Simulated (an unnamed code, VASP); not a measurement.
# KTaO3: VASP beside the unnamed code

File POSCAR:

```
KTaO3
1.0
    4.1214684602      0.7797372763      0.7797372763
    0.7797372763      4.1214684602      0.7797372763
    0.7797372763      0.7797372763      4.1214684602
K Ta O
1 1 3
Direct
    0.5000000000      0.5000000000      0.5000000000
    0.0000000000      0.0000000000      0.0000000000
    0.5000000000      0.0000000000      0.0000000000
    0.0000000000      0.5000000000      0.0000000000
    0.0000000000      0.0000000000      0.5000000000
```

The input INCAR.step1:

```
PREC     = Accurate       # precision mode
ENCUT    = 520            # plane-wave cutoff, eV
ISMEAR   = 0              # smearing method
SIGMA    = 0.05           # smearing width, eV
LREAL    = F              # projectors in reciprocal space
LASPH    = T              # aspherical terms in the spheres
NELM     = 80             # most SCF steps
NBANDS   = 27             # bands
GGA      = PE             # functional
ALGO     = Normal         # electronic algorithm
EDIFF    = 1E-4           # SCF threshold, eV
LWAVE    = T              # write WAVECAR
LCHARG   = F              # write CHGCAR
```

File INCAR.step2:

```
PREC     = Accurate       # precision mode
ENCUT    = 520            # plane-wave cutoff, eV
EDIFF    = 1E-7           # SCF threshold, eV
ISMEAR   = 0              # smearing method
SIGMA    = 0.05           # smearing width, eV
LREAL    = F              # projectors in reciprocal space
LASPH    = T              # aspherical terms in the spheres
NELM     = 80             # most SCF steps
ALGO     = Normal         # electronic algorithm
ISIF     = 2              # what is computed and relaxed
LWAVE    = F              # write WAVECAR
LCHARG   = T              # write CHGCAR
METAGGA  = R2SCAN         # meta-GGA
LMIXTAU  = T            
LELF     = T              # ELF
LVHAR    = T            
NBANDS   = 27             # bands
ISTART   = 1
```

File KPOINTS:

```
regular mesh
0
Gamma
  6 6 6
```

Input for the unnamed code:

```yaml
crystal:
  lattice:
    - [4.1214684602, 0.7797372763, 0.7797372763]
    - [0.7797372763, 4.1214684602, 0.7797372763]
    - [0.7797372763, 0.7797372763, 4.1214684602]
  atoms:
    - { symbol: K, position: [0.5, 0.5, 0.5] }
    - { symbol: Ta, position: [0.0, 0.0, 0.0] }
    - { symbol: O, position: [0.5, 0.0, 0.0] }
    - { symbol: O, position: [0.0, 0.5, 0.0] }
    - { symbol: O, position: [0.0, 0.0, 0.5] }
basis:
  ecutwfc: 500
kpoints:
  mp_grid: { grid: [6, 6, 6] }
hamiltonian:
  xc: r2scan
scf:
  occupations: { method: gaussian, width: 0.05 }
output:
  forces: true
  stress: true
  eigenvalues: true
```

Alike in both runs: task single point; functional r2SCAN; k mesh 6 × 6 × 6; occupations gaussian, width 0.05 eV; no spin polarisation.

|  | VASP | unnamed code |
| --- | --- | --- |
| version | VASP 6.6.1 | unnamed code |
| potentials or method | VASP PAW PBE potentials, release 64 (K_sv, Ta_pv, O) | scalar-relativistic, plane waves, PAW |
| plane-wave cutoff (eV) | 520 | 500 |
| valence electrons in the cell | 38 | 40 |

|  | VASP | unnamed code | unnamed code less VASP |
| --- | --- | --- | --- |
| gap on the k mesh at the Fermi level (eV) | none | none | - |
| pressure (GPa) | 4.8 | 3.6 | -1.12 |
| traceless stress, the component that is largest in VASP (GPa) | -41.11 | -41.12 | -0.006 |

VASP's potentials were made for PBE, not for r2SCAN. A gap of «none» marks a metal or a gap that the smearing closes. VASP's potentials hold 38 valence electrons a cell and the unnamed code's 40, so a difference there can come from the potentials and not from the codes.

Neither program's run includes spin-orbit coupling.

How long it took:

- unnamed code: 5.7 s of wall time on 1 thread of a virtual AMD Turin (Zen 5), started by `dft run input.yaml --threads 1 --pin off --max-ram 2560MiB --backend cpu --events-out ev --progress --plain --runs-dir out`.

Each run was timed once on a shared host, so it is rough. A time includes anything else that the run computed. The unnamed code was a development build.
